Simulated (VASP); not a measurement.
# Cu (Fm-3m) in VASP: a series of runs

The runs below take Cu through relaxation of cell and atoms, single point, with revPBE, r2SCAN+D4, PBEsol+D3(BJ).

Everything below comes from runs of VASP 6.6.1. Logs are shortened: lines on timing, memory, paths and dates and some standing lists are left out, and cuts for length are marked.

### Step 1. The cell of the first run

The structure is cubic, space group Fm-3m (No. 225). Conventional cell: a = 3.615 Å, b = 3.615 Å, c = 3.615 Å, α = 90.00°, β = 90.00°, γ = 90.00°. Within 3.4 Å of Cu (site symmetry m-3m) lie 12 Cu at 2.56 Å.

### Step 2. Relaxation of cell and atoms, revPBE

Input file INCAR:

```
PREC     = Accurate       # precision mode
ENCUT    = 600            # plane-wave cutoff, eV
EDIFF    = 1E-7           # SCF threshold, eV
ISMEAR   = -1             # smearing method
SIGMA    = 0.05           # smearing width, eV
LREAL    = False          # projectors in reciprocal space
LASPH    = True           # aspherical terms in the spheres
NELM     = 120            # most SCF steps
ALGO     = Normal         # electronic algorithm
ISIF     = 3              # what is computed and relaxed
LWAVE    = False          # write WAVECAR
LCHARG   = False          # write CHGCAR
GGA      = RE             # functional
IBRION   = 2              # ionic algorithm
NSW      = 80             # ionic steps
EDIFFG   = -0.02          # ionic threshold
GGA_COMPAT= False        
NELMIN   = 4
```

Input file KPOINTS:

```
Automatic mesh
0
Gamma
  13 13 13
```

Input file POSCAR:

```
Cu
1.0
    0.0000000000      1.8075000000      1.8075000000
    1.8075000000      0.0000000000      1.8075000000
    1.8075000000      1.8075000000      0.0000000000
Cu
1
Direct
    0.0000000000      0.0000000000      0.0000000000
```

Potentials or basis: VASP PAW PBE potentials, release 64 (Cu).

Launch:

```sh
$ cat potpaw_PBE.64/Cu/POTCAR > POTCAR
$ mpirun -np 1 vasp_std > vasp.out
```

OUTCAR:

```text
PREC = Accurate
   ENCUT = 600
   EDIFF = 1E-7
   ISMEAR = -1
   LREAL = False
   LASPH = True
   NELM = 120
   ISIF = 3
   GGA = RE
   IBRION = 2
   NSW = 80
   EDIFFG = -0.02
   NELMIN = 4

 ion  position               nearest neighbor table
   1  0.000  0.000  0.000-

  LATTYP: Found a face centered cubic cell.
 ALAT       =     3.6150000000

  Lattice vectors:

 A1 = (   0.0000000000,   1.8075000000,   1.8075000000)
 A2 = (   1.8075000000,   0.0000000000,   1.8075000000)
 A3 = (   1.8075000000,   1.8075000000,   0.0000000000)

Analysis of symmetry for initial positions (statically):
=====================================================================
 Subroutine PRICEL returns:
 Original cell was already a primitive cell.

 Routine SETGRP: Setting up the symmetry group for a
 face centered cubic supercell.

 Subroutine GETGRP returns: Found 48 space group operations
 (whereof 48 operations were pure point group operations)
 out of a pool of 48 trial point group operations.

The static configuration has the point symmetry O_h .

Analysis of symmetry for dynamics (positions and initial velocities):
=====================================================================
 Subroutine PRICEL returns:
 Original cell was already a primitive cell.

 Routine SETGRP: Setting up the symmetry group for a
 face centered cubic supercell.

 Subroutine GETGRP returns: Found 48 space group operations
 (whereof 48 operations were pure point group operations)
 out of a pool of 48 trial point group operations.

The dynamic configuration has the point symmetry O_h .

 Subroutine INISYM returns: Found 48 space group operations
 (whereof 48 operations are pure point group operations),
 and found     1 'primitive' translations

----------------------------------------------------------------------------------------

                                     Primitive cell

  volume of cell :      11.8104

  direct lattice vectors                    reciprocal lattice vectors
     0.000000000  1.807500000  1.807500000    -0.276625173  0.276625173  0.276625173
     1.807500000  0.000000000  1.807500000     0.276625173 -0.276625173  0.276625173
     1.807500000  1.807500000  0.000000000     0.276625173  0.276625173 -0.276625173

  length of vectors
     2.556191014  2.556191014  2.556191014     0.479128854  0.479128854  0.479128854

  position of ions in fractional coordinates (direct lattice)
[... 86 lines left out ...]
   TEBEG  =    0.0;   TEEND  =   0.0 temperature during run
   PSTRESS=    0.0 pullay stress
   NELECT =      11.0000    total number of electrons
   NUPDOWN=      -1.0000    fix difference up-down
   EMIN   =  10.00;   EMAX   =-10.00  energy-range for DOS
   EFERMI =   0.00;   METHOD = LEGACY
   ISMEAR =    -1;   SIGMA  =   0.05  broadening in eV -4-tet -1-fermi 0-gaus
   EFERMI_NEDOS =   21; number of points for ismear=-14 and -15
   IALGO  =     38    algorithm
   IMIX   =      4    mixing-type and parameters
     AMIX     =   0.40;   BMIX     =  1.00
     AMIX_MAG =   1.60;   BMIX_MAG =  1.00
  volume/ion in A,a.u.               =      11.81        79.70
  Fermi-wavevector in a.u.,A,eV,Ry     =   1.598763  3.021224 34.777078  2.556043
  Thomas-Fermi vector in A             =   2.696162
   LORBIT       =      0    0 simple, 1 ext, 2 COOP (PROOUT), +10 PAW based schemes
   GGA     = RE    functional components
   LHFCALC =     F    Hartree Fock is set to
   AEXX    =    0.0000 exact exchange contribution
   IVDW    =     0    specifies the selected vdW correction
   LEPSILON=     F    determine dielectric tensor
   LRPA    =     F    only Hartree local field effects (RPA)
 conjugate gradient relaxation of ions
 non-spin polarized calculation
  energy-cutoff  :      600.00
  volume of cell :       11.81
 maximum number of plane-waves:       411
   NGX = 11   NGY = 11   NGZ = 11

--------------------------------------- Ionic step        1  -------------------------------------------

 number of electron      11.0000001 magnetization

 Free energy of the ion-electron system (eV)
  ---------------------------------------------------
  ext. energy  EPLUGINS =         0.00000000
  ---------------------------------------------------
  free energy    TOTEN  =        -3.34429143 eV

  energy without entropy =       -3.34154660  energy(sigma->0) =       -3.34291901

------------------------ aborting loop because EDIFF is reached ----------------------------------------

  FORCE on cell =-STRESS in cart. coord.  units (eV):
  Direction    XX          YY          ZZ          XY          YZ          ZX
  --------------------------------------------------------------------------------------
  -------------------------------------------------------------------------------------
  Total        0.4331434      0.4331434      0.4331434      0.0000000      0.0000000      0.0000000
  in kB       58.7593976     58.7593976     58.7593976      0.0000000      0.0000000      0.0000000
  external PRESSURE =      58.7593976 kB  Pullay stress =       0.0000000 kB
[... 57 lines left out ...]
--------------------------------------- Ionic step        3  -------------------------------------------

 number of electron      10.9999989 magnetization

 Free energy of the ion-electron system (eV)
  ---------------------------------------------------
  ext. energy  EPLUGINS =         0.00000000
  ---------------------------------------------------
  free energy    TOTEN  =        -3.35311653 eV

  energy without entropy =       -3.35034154  energy(sigma->0) =       -3.35172904

 E-fermi :   7.3614     XC(G=0): -12.3858

 val. band max:        7.1705026266   @ k =   0.4615   0.2308   0.0000
 cond. band min:       7.3795019752   @ k =   0.4615   0.3077   0.0000
 fundamental gap:      0.2089993486
 Fermi energy:         7.3613665565

 k-point     1 :       0.0000    0.0000    0.0000
  band No.  band energies     occupation
      1      -1.8382      2.00000
      2       4.2886      2.00000
      3       4.2886      2.00000
      4       4.2886      2.00000
      5       5.0560      2.00000
      6       5.0560      2.00000
      7      29.4096      0.00000
      8      31.8061      0.00000
      9      31.8061      0.00000
[... 265 lines left out ...]
 k-point    24 :       0.4615    0.1538    0.0000
  band No.  band energies     occupation
      1       2.5885      2.00000
      2       3.9617      2.00000
      3       4.3042      2.00000
      4       4.5467      2.00000
      5       5.6036      2.00000
      6       6.8657      1.99990
      7      13.0693      0.00000
      8      23.6400      0.00000
      9      24.9218      0.00000

 [... further k-points ...]
[... 5 lines left out ...]
  --------------------------------------------------------------------------------------
  -------------------------------------------------------------------------------------
  Total        0.0026928      0.0026928      0.0026928      0.0000000     -0.0000000     -0.0000000
  in kB        0.3503909      0.3503909      0.3503909      0.0000000     -0.0000000     -0.0000000
  external PRESSURE =       0.3503909 kB  Pullay stress =       0.0000000 kB
[... 16 lines left out ...]
  FREE ENERGIE OF THE ION-ELECTRON SYSTEM (eV)
  ---------------------------------------------------
  free  energy   TOTEN  =        -3.3531165304 eV

  energy  without entropy=       -3.3503415415  energy(sigma->0) =       -3.35172904

 reached required accuracy - stopping structural energy minimisation
```

It took 17 s on 1 thread of Intel Xeon 8259CL, shared host; peak memory 0.14 GiB.

Results:

```
Free energy                           : -3.3531 eV
Relaxed volume                        : 12.31 Å³/atom
Relaxed cell                          : a = 2.592 Å, b = 2.592 Å, c = 2.592 Å, α = 60.00°, β = 60.00°, γ = 60.00°
Space group after relaxing (to 0.1 Å) : Fm-3m (No. 225)
Energy gained by relaxing             : 8.8 meV/atom
Ionic steps                           : 3
Pressure after relaxing               : 0.0 GPa
Band gap on the k mesh                : zero (an odd number of electrons rules out a gap without spin polarisation)
```

The path:
```csv
step,energy change (eV),largest force (eV/Å),pressure (GPa),volume (Å³)
1,0.0000,0.0000,5.88,11.81
2,-0.0069,0.0000,-2.42,12.57
3,-0.0088,0.0000,0.04,12.31
```

Final structure:
```
Cu
1.0
     0.00000    1.83279    1.83279
     1.83279    0.00000    1.83279
     1.83279    1.83279    0.00000
Cu
1
Cartesian
  0.0000 0.0000 0.0000
```

Caveat: the PAW data sets were made with another functional, which shifts forces and pressure a little.

### Step 3. Single point, r2SCAN+D4

This run uses another cell than the first one, of 12.05 Å³/atom.

Input file POSCAR:

```
Cu
1.0
    0.0000000000      1.8194705475      1.8194705475
    1.8194705475      0.0000000000      1.8194705475
    1.8194705475      1.8194705475      0.0000000000
Cu
1
Direct
    0.0000000000      0.0000000000      0.0000000000
```

Input file INCAR.step1:

```
PREC     = Accurate       # precision mode
ENCUT    = 900            # plane-wave cutoff, eV
ISMEAR   = -1             # smearing method
SIGMA    = 0.05           # smearing width, eV
LREAL    = F              # projectors in reciprocal space
LASPH    = T              # aspherical terms in the spheres
NELM     = 120            # most SCF steps
NBANDS   = 16             # bands
GGA      = PE             # functional
ALGO     = Normal         # electronic algorithm
EDIFF    = 1E-5           # SCF threshold, eV
LWAVE    = T              # write WAVECAR
LCHARG   = F              # write CHGCAR
GGA_COMPAT= F
```

Input file INCAR.step2:

```
PREC     = Accurate       # precision mode
ENCUT    = 900            # plane-wave cutoff, eV
EDIFF    = 1E-6           # SCF threshold, eV
ISMEAR   = -1             # smearing method
SIGMA    = 0.05           # smearing width, eV
LREAL    = F              # projectors in reciprocal space
LASPH    = T              # aspherical terms in the spheres
NELM     = 120            # most SCF steps
ALGO     = Normal         # electronic algorithm
ISIF     = 2              # what is computed and relaxed
LWAVE    = F              # write WAVECAR
LCHARG   = T              # write CHGCAR
METAGGA  = R2SCAN         # meta-GGA
LMIXTAU  = T            
IVDW     = 13             # dispersion correction
VDW_S6   = 1.0          
VDW_S8   = 0.6018749    
VDW_A1   = 0.51559235   
VDW_A2   = 5.77342911   
LELF     = T              # ELF
LVHAR    = T            
NBANDS   = 16             # bands
ISTART   = 1            
GGA_COMPAT= F
```

Input file KPOINTS:

```
regular mesh
0
Gamma
  13 13 13
```

Potentials or basis: VASP PAW PBE potentials, release 64 (Cu_sv_GW).

Launch:

```sh
$ cat potpaw_PBE.64/Cu_sv_GW/POTCAR > POTCAR
$ cp INCAR.step1 INCAR
$ mpirun -np 1 vasp_std > vasp.out
$ cp INCAR.step2 INCAR
$ mpirun -np 1 vasp_std > vasp.out
```

Wall time 2.7 min (1 thread of AMD EPYC 7R13 (Zen 3), shared host); peak memory 0.18 GiB.

Results (log left out):

| Property | Result |
| --- | --- |
| Free energy | -11.0824 eV |
| Pressure | -9.5 GPa |
| Band gap on the k mesh | zero (an odd number of electrons rules out a gap without spin polarisation) |
| Dispersion energy per atom | -0.190 eV |

Levels at points of the mesh, in eV from the Fermi level:
```
           k point  band 6  band 7  band 8  band 9  band 10  band 11  band 12  band 13  band 14  band 15
(0.00, 0.00, 0.00)   -3.21   -3.21   -3.21   -2.42    -2.42    23.06    25.87    25.87    25.87    28.26
```

Caveat: the cell stands under tension; the PAW data sets were made with another functional, which shifts forces and pressure a little.

### Step 4. Single point, PBEsol+D3(BJ)

This run uses another cell than the first one, of 10.81 Å³/atom.

Input file INCAR:

```
SYSTEM = Cu
PREC = Accurate
ENCUT = 820
EDIFF = 1E-6
ISMEAR = -1
SIGMA = 0.05
LREAL = .FALSE.
LASPH = .TRUE.
NELM = 120
ALGO = Normal
ISIF = 2
LWAVE = .FALSE.
LCHARG = .FALSE.
GGA = PS
IVDW = 12
NBANDS = 16
GGA_COMPAT = .FALSE.
```

Input file KPOINTS:

```
regular mesh
0
G
  13 13 13
  0 0 0
```

Input file POSCAR:

```
Cu
1.0
    0.0000000000      1.7547917579      1.7547917579
    1.7547917579      0.0000000000      1.7547917579
    1.7547917579      1.7547917579      0.0000000000
Cu
1
Direct
    0.0000000000      0.0000000000      0.0000000000
```

Launch:

```sh
$ cat potpaw_PBE.64/Cu_sv_GW/POTCAR > POTCAR
$ mpirun -np 1 vasp_std > vasp.out
```

It took 18 s on 1 thread of Intel Xeon Platinum 8259CL at 2.50GHz (Skylake/Cascade Lake), shared host; peak memory 0.18 GiB.

It converged, with:

- Free energy: -4.9505 eV
- Pressure: -1.2 GPa
- Band gap on the k mesh: zero (an odd number of electrons rules out a gap without spin polarisation)
- Dispersion energy per atom: -0.573 eV

Levels at points of the mesh, in eV from the Fermi level:
```csv
k point,band 8,band 9,band 10,band 11,band 12,band 13
"(0.00, 0.00, 0.00)",-3.48,-2.51,-2.51,23.11,26.39,26.39
```

Caveat: the PAW data sets were made with another functional, which shifts forces and pressure a little.

### Step 5. Overview

```tsv
task	level	potentials or basis	cell	cutoff (eV)	gap on the mesh (eV)	pressure (GPa)
relaxation of cell and atoms	revPBE	VASP PAW PBE potentials, release 64 (Cu)	relaxed from a = 2.556 Å, angles 60.0°, 1 atom	600	none	0.0
single point	r2SCAN+D4	VASP PAW PBE potentials, release 64 (Cu_sv_GW)	a = 2.573 Å, angles 60.0°, 1 atom	900	none	-9.5
single point	PBEsol+D3(BJ)	VASP PAW PBE potentials, release 64 (Cu_sv_GW)	a = 2.482 Å, angles 60.0°, 1 atom	820	none	-1.2
```

Alike in all rows: no spin polarisation; k mesh 13 × 13 × 13; smearing fermi-dirac 0.05 eV.

Caveats: the PAW data sets were made with another functional, which shifts forces and pressure a little; the cell stands under tension (at least some runs).

Total energies depend on the potentials used, so only differences within one code and one set of settings carry meaning.

The gap in the log of VASP goes by the Fermi energy; the results here count the filled bands.